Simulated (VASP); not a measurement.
## InSb: single point with PBEsol

Crystal: InSb.

```
In Sb
1.0
     0.00000    3.33627    3.33627
     3.33627    0.00000    3.33627
     3.33627    3.33627    0.00000
In Sb
1 1
Direct
  0.00000 0.00000 0.00000
  0.75000 0.75000 0.75000
```

This cell differs from its parent crystal: strain +0.030 along x and y, +0.030 along z.

| Item | Value |
| --- | --- |
| Program | VASP 6.6.1 |
| Task | single point |
| Functional | PBEsol |
| Potentials or basis | VASP PAW PBE potentials, release 64 (In_d, Sb) |
| Cutoff | 520 eV |
| k mesh | 12 × 12 × 12 |
| Occupations | gaussian, width 0.15 eV |
| Spin | no spin polarisation |
| Dipole correction | no |
| Further INCAR settings | ALGO = Normal; EDIFF = 1e-07; NBANDS = 16 |

The pressure is -2.5 GPa. The band gap on the k mesh is zero (filled and empty bands touch).

Levels at points of the mesh, in eV from the Fermi level:
```
           k point  band 6  band 7  band 8  band 9  band 10  band 11  band 12  band 13
(0.00, 0.00, 0.00)  -10.34   -0.86   -0.12   -0.12    -0.12     2.82     2.82     2.82
(0.50, 0.00, 0.00)   -9.18   -5.39   -1.00   -1.00     0.21     3.64     3.64     5.87
(0.50, 0.50, 0.00)   -8.67   -5.70   -2.12   -2.12     1.19     1.29     7.49     7.49
```

It took 120 s on 1 thread of Intel(R) Xeon(R) Platinum 8375C CPU @ 2.90GHz (Ice Lake), on a shared host, peak memory 0.25 GiB.

Caveat: the cell differs from its parent crystal (strain +0.030 along x and y, +0.030 along z); semilocal functionals underestimate gaps, and a narrow one can read as zero; the PAW data sets were made with another functional, which shifts forces and pressure a little; spin-orbit coupling is left out, which moves the levels of the heavy elements.
